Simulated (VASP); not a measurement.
# Te2Pt in VASP: notebook, part 2 of 2

VASP 6.6.1.

### Step 5. Single point, PBE+D3(BJ)

This run uses another cell than the first one.

The input, INCAR:

```
SYSTEM = Te2Pt
PREC = Accurate
ENCUT = 400
EDIFF = 1E-6
ISMEAR = 0
SIGMA = 0.02
LREAL = .False.
LASPH = .True.
NELM = 120
ALGO = Normal
ISIF = 2
LWAVE = .False.
LCHARG = .False.
LDIPOL = .True.
IDIPOL = 3
DIPOL = 0.5 0.5 0.500
GGA = PE
IVDW = 12
NBANDS = 18
GGA_COMPAT = .False.
NELMDL = -8
```

The input, KPOINTS:

```
Automatic mesh
0
Gamma
  9 9 1
  0 0 0
```

The input, POSCAR:

```
Te2Pt
1.0
    4.0530000000      0.0000000000      0.0000000000
   -2.0265000000      3.5100009615      0.0000000000
    0.0000000000      0.0000000000     32.0000000000
Pt Te
1 2
Direct
    0.0000000000      0.0000000000      0.5000000000
    0.3333333333      0.6666666667      0.5462968750
    0.6666666667      0.3333333333      0.4537031250
```

Potentials or basis: VASP PAW PBE potentials, release 64 (Pt, Te).

Run with:

```console
cat potpaw_PBE.64/Pt/POTCAR potpaw_PBE.64/Te/POTCAR > POTCAR
mpirun -np 1 vasp_std > vasp.out
```

OUTCAR:

```text
SYSTEM = Te2Pt
   PREC = Accurate
   ENCUT = 400
   EDIFF = 1E-6
   ISMEAR = 0
   LREAL = .False.
   LASPH = .True.
   NELM = 120
   ISIF = 2
   GGA = PE
   IVDW = 12
   NELMDL = -8
 IVDW          = 12

 ion  position               nearest neighbor table
   1  0.000  0.000  0.500-   2 2.77   3 2.77   2 2.77   3 2.77   3 2.77   2 2.77
   2  0.333  0.667  0.546-   1 2.77   1 2.77   1 2.77
   3  0.667  0.333  0.454-   1 2.77   1 2.77   1 2.77

  LATTYP: Found a hexagonal cell.
 ALAT       =     4.0530000000
 C/A-ratio  =     7.8953861337

  Lattice vectors:

 A1 = (   4.0530000000,   0.0000000000,   0.0000000000)
 A2 = (  -2.0265000000,   3.5100009615,   0.0000000000)
 A3 = (   0.0000000000,   0.0000000000,  32.0000000000)

Analysis of symmetry for initial positions (statically):
=====================================================================
 Subroutine PRICEL returns:
 Original cell was already a primitive cell.

 Routine SETGRP: Setting up the symmetry group for a
 hexagonal supercell.

 Subroutine GETGRP returns: Found 12 space group operations
 (whereof 12 operations were pure point group operations)
 out of a pool of 24 trial point group operations.

The static configuration has the point symmetry D_3d.

Analysis of symmetry for dynamics (positions and initial velocities):
=====================================================================
 Subroutine PRICEL returns:
 Original cell was already a primitive cell.

 Routine SETGRP: Setting up the symmetry group for a
 hexagonal supercell.

 Subroutine GETGRP returns: Found 12 space group operations
 (whereof 12 operations were pure point group operations)
 out of a pool of 24 trial point group operations.

The dynamic configuration has the point symmetry D_3d.

 Subroutine INISYM returns: Found 12 space group operations
 (whereof 12 operations are pure point group operations),
 and found     1 'primitive' translations

----------------------------------------------------------------------------------------

                                     Primitive cell

  volume of cell :     455.2331

  direct lattice vectors                    reciprocal lattice vectors
     4.053000000  0.000000000  0.000000000     0.246730817  0.142450103  0.000000000
    -2.026500000  3.510000961  0.000000000     0.000000000  0.284900207  0.000000000
     0.000000000  0.000000000 32.000000000     0.000000000  0.000000000  0.031250000

  length of vectors
     4.053000000  4.053000000 32.000000000     0.284900207  0.284900207  0.031250000

  position of ions in fractional coordinates (direct lattice)
     0.000000000  0.000000000  0.500000000
     0.333333333  0.666666667  0.546296875
     0.666666667  0.333333333  0.453703125

  ion indices of the primitive-cell ions
   primitive index   ion index
                 1           1
                 2           2
                 3           3

----------------------------------------------------------------------------------------

 KPOINTS: Automatic mesh

Automatic generation of k-mesh.
[... 27 lines left out ...]
  0.444444  0.000000  0.000000      6.000000
  0.111111  0.111111  0.000000      6.000000
  0.222222  0.111111  0.000000     12.000000
  0.333333  0.111111  0.000000     12.000000
  0.444444  0.111111  0.000000      6.000000
  0.222222  0.222222  0.000000      6.000000
  0.333333  0.222222  0.000000     12.000000
  0.333333  0.333333  0.000000      2.000000
   k-points           NKPTS =     12   k-points in BZ     NKDIM =     12   number of bands    NBANDS=     18
   number of dos      NEDOS =    301   number of ions     NIONS =      3
   total plane-waves  NPLWV = 164640
   dimension x,y,z NGX =    28 NGY =   28 NGZ =  210
   dimension x,y,z NGXF=    56 NGYF=   56 NGZF=  420
   ions per type =               1   2
   NGX,Y,Z   is equivalent  to a cutoff of  11.49, 11.49, 10.91 a.u.
   NGXF,Y,Z  is equivalent  to a cutoff of  22.97, 22.97, 21.82 a.u.
 SYSTEM =  Te2Pt
   PREC   = accura    normal or accurate (medium, high low for compatibility)
   ISTART =      0    job   : 0-new  1-cont  2-samecut
   ICHARG =      2    charge: 1-file 2-atom 10-const
   ISPIN  =      1    spin polarized calculation?
   LNONCOLLINEAR =      F non collinear calculations
   LSORBIT =      F    spin-orbit coupling
   LASPH  =      T    aspherical Exc in radial PAW
   ENCUT  =  400.0 eV  29.40 Ry    5.42 a.u.   6.61  6.61 52.18*2*pi/ulx,y,z
   NELM   =    120;   NELMIN=  2; NELMDL= -8     # of ELM steps
   EDIFF  = 0.1E-05   stopping-criterion for ELM
   LREAL  =      F    real-space projection
   EDIFFG = 0.1E-04   stopping-criterion for IOM
   NSW    =      0    number of steps for IOM
   IBRION =     -1    ionic relax: 0-MD 1-quasi-New 2-CG
   NFREE  =      0    steps in history (QN), initial steepest desc. (CG)
   ISIF   =      2    stress and relaxation
   ISYM   =      2    0-nonsym 1-usesym 2-fastsym
   POTIM  = 0.5000    time-step for ionic-motion
   TEBEG  =    0.0;   TEEND  =   0.0 temperature during run
   PSTRESS=    0.0 pullay stress
   NELECT =      22.0000    total number of electrons
   NUPDOWN=      -1.0000    fix difference up-down
   EMIN   =  10.00;   EMAX   =-10.00  energy-range for DOS
   EFERMI =   0.00;   METHOD = LEGACY
   ISMEAR =     0;   SIGMA  =   0.02  broadening in eV -4-tet -1-fermi 0-gaus
   EFERMI_NEDOS =   21; number of points for ismear=-14 and -15
   IALGO  =     38    algorithm
   IMIX   =      4    mixing-type and parameters
     AMIX     =   0.40;   BMIX     =  1.00
     AMIX_MAG =   1.60;   BMIX_MAG =  1.00
  volume/ion in A,a.u.               =     151.74      1024.02
  Fermi-wavevector in a.u.,A,eV,Ry     =   0.596309  1.126860  4.838014  0.355584
  Thomas-Fermi vector in A             =   1.646605
   LORBIT       =      0    0 simple, 1 ext, 2 COOP (PROOUT), +10 PAW based schemes
   GGA     = PE    functional components
   LHFCALC =     F    Hartree Fock is set to
   AEXX    =    0.0000 exact exchange contribution
   IVDW    =    12    specifies the selected vdW correction
   LEPSILON=     F    determine dielectric tensor
   LRPA    =     F    only Hartree local field effects (RPA)
 non-spin polarized calculation
 Gauss-broadening in eV      SIGMA  =   0.02
  energy-cutoff  :      400.00
  volume of cell :      455.23
 maximum number of plane-waves:      8361
 NGX is ok and might be reduce to    28
   NGX = 13   NGY = 13   NGZ =105

 number of electron      21.9999999 magnetization

 dipolmoment           0.000000      0.000000     -0.000000 electrons x Angstroem

 Free energy of the ion-electron system (eV)
  ---------------------------------------------------
  ext. energy  EPLUGINS =         0.00000000
  ---------------------------------------------------
  free energy    TOTEN  =       -13.36895683 eV

  energy without entropy =      -13.36895683  energy(sigma->0) =      -13.36895683

 E-fermi :  -2.4914     XC(G=0):  -2.2229

 val. band max:       -2.6134635379   @ k =   0.0000   0.0000   0.0000
 cond. band min:      -2.0433354163   @ k =   0.2222   0.2222   0.0000
 fundamental gap:      0.5701281216
 Fermi energy:        -2.4914273305

 k-point     1 :       0.0000    0.0000    0.0000
  band No.  band energies     occupation
      1     -14.9932      2.00000
      2     -13.4673      2.00000
      3      -7.4594      2.00000
      4      -7.1885      2.00000
      5      -7.1885      2.00000
      6      -5.6642      2.00000
[... 229 lines left out ...]
      5      -7.1712      2.00000
      6      -6.0841      2.00000
[... 10 lines left out ...]
     17       4.4110      0.00000
     18       4.7737      0.00000

------------------------ aborting loop because EDIFF is reached ----------------------------------------

 vacuum level on the upper side and lower side of the slab       (xc-potential included)        -0.094        -0.094

 Edisp (eV)   -0.98233

 E8    (eV) :    -0.4799

  FORCE on cell =-STRESS in cart. coord.  units (eV):
  Direction    XX          YY          ZZ          XY          YZ          ZX
  --------------------------------------------------------------------------------------
  -------------------------------------------------------------------------------------
  Total      -3.59908    -3.59908    -3.25317     0.00000     0.00000     0.00000
  in kB     -12.66685   -12.66685   -11.44944     0.00000     0.00000     0.00000
  external pressure =      -12.26 kB  Pullay stress =        0.00 kB

 VOLUME and BASIS-vectors are now :
 -----------------------------------------------------------------------------
  energy-cutoff  :      400.00
  volume of cell :      455.23
      direct lattice vectors                 reciprocal lattice vectors
     4.053000000  0.000000000  0.000000000     0.246730817  0.142450103  0.000000000
    -2.026500000  3.510000961  0.000000000     0.000000000  0.284900207  0.000000000
     0.000000000  0.000000000 32.000000000     0.000000000  0.000000000  0.031250000

 POSITION                                       TOTAL-FORCE (eV/Angst)
 -----------------------------------------------------------------------------------
      0.00000      0.00000     16.00000        -0.000000      0.000000      0.000000
     -0.00000      2.34000     17.48150         0.000000      0.000000     -1.091338
      2.02650      1.17000     14.51850        -0.000000     -0.000000      1.091338
 -----------------------------------------------------------------------------------
    total drift:                               -0.000000     -0.000000      0.000000

  FREE ENERGIE OF THE ION-ELECTRON SYSTEM (eV)
  ---------------------------------------------------
  free  energy   TOTEN  =       -14.3512910840 eV

  energy  without entropy=      -14.3512910840  energy(sigma->0) =      -14.35129108

 vacuum level on the upper side and lower side of the slab         2.049         2.049
```

Wall time 2.3 min (1 thread of Intel Xeon 8481C, shared host); peak memory 0.44 GiB.

Results:

```
Free energy                : -14.3513 eV
Largest force              : 1.091 eV/Å
Band gap on the k mesh     : 0.57 eV (least direct gap 1.07 eV)
Dispersion energy per atom : -0.327 eV
```

Forces on the atoms (eV/Å):
```
Pt   0.000  0.000  0.000
Te   0.000  0.000 -1.091
Te   0.000  0.000  1.091
```

Levels at points of the mesh, in eV from the valence-band top:
```
           k point  band 7  band 8  band 9  band 10  band 11  band 12  band 13  band 14  band 15  band 16
(0.00, 0.00, 0.00)   -3.05   -2.00   -0.82     0.00     0.00     2.05     2.05     3.58     4.18     4.48
```

Caveat: spin-orbit coupling is left out, which moves the levels of the heavy elements.

### Step 6. Overview

| cell | gap on the mesh (eV) | largest force (eV/Å) |
| --- | --- | --- |
| a = 4.132, b = 4.132, c = 32.000 Å, angles 90.0, 90.0, 120.0°, 3 atoms, atomic positions A | 0.71 | 0.08 |
| a = 3.973, b = 3.973, c = 32.000 Å, angles 90.0, 90.0, 120.0°, 3 atoms, atomic positions B | 0.56 | 0.40 |
| a = 3.894, b = 3.894, c = 32.000 Å, angles 90.0, 90.0, 120.0°, 3 atoms, atomic positions C | 0.31 | 0.35 |
| a = 4.053, b = 4.053, c = 32.000 Å, angles 90.0, 90.0, 120.0°, 3 atoms, atomic positions C | 0.57 | 1.09 |

Alike in all rows: task single point; level PBE+D3(BJ); potentials or basis VASP PAW PBE potentials, release 64 (Pt, Te); no spin polarisation; k mesh 9 × 9 × 1; cutoff (eV) 400; smearing gaussian 0.02 eV.

Caveats: spin-orbit coupling is left out, which moves the levels of the heavy elements.

Absolute energies hang on the potentials; compare differences alone.
